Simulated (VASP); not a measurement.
A run of VASP 6.6.1 is set up as follows.

INCAR

```
ALGO = Normal
DIPOL = 0.5 0.5 0.500
EDIFF = 1E-6
ENCUT = 520
GGA = PE
GGA_COMPAT = F
IDIPOL = 3
ISIF = 2
ISMEAR = 0
IVDW = 12
LASPH = T
LCHARG = F
LDIPOL = T
LREAL = F
LWAVE = F
NBANDS = 18
NELM = 120
NELMDL = -8
PREC = Accurate
SIGMA = 0.1
```

File KPOINTS:

```
k-points
0
Gamma
  18 18 1
```

The input POSCAR:

```
TaO2
1.0
    3.0250000000      0.0000000000      0.0000000000
   -1.5125000000      2.6197268464      0.0000000000
    0.0000000000      0.0000000000     32.0000000000
Ta O
1 2
Direct
    0.0000000000      0.0000000000      0.5000000000
    0.3333333333      0.6666666667      0.5340781250
    0.3333333333      0.6666666667      0.4659218750
```

Potentials or basis: VASP PAW PBE potentials, release 64 (Ta_pv, O).

Run with:

```console
$ cat potpaw_PBE.64/Ta_pv/POTCAR potpaw_PBE.64/O/POTCAR > POTCAR
$ mpirun -np 1 vasp_std > vasp.out
```

**Question.** Estimate the band gap on the k mesh.

**Answer.** Zero (an odd number of electrons rules out a gap without spin polarisation).

**Question.** Predict the largest force.

**Answer.** 2.664 eV/Å.

Forces in eV/Å, atoms in the order of the input:
```
Ta   0.000  0.000  0.000
O    0.000  0.000  2.664
O    0.000  0.000 -2.664
```

Caveat: spin-orbit coupling is left out, which moves the levels of the heavy elements; an odd number of electrons without spin polarisation forces a metal; a magnetic or distorted state may lie lower.

The PBE+D3(BJ) single point behind this (3 atoms in its input) took 6.5 min on one MPI rank of Intel Xeon 8259CL. The host was shared, so the time is rough.
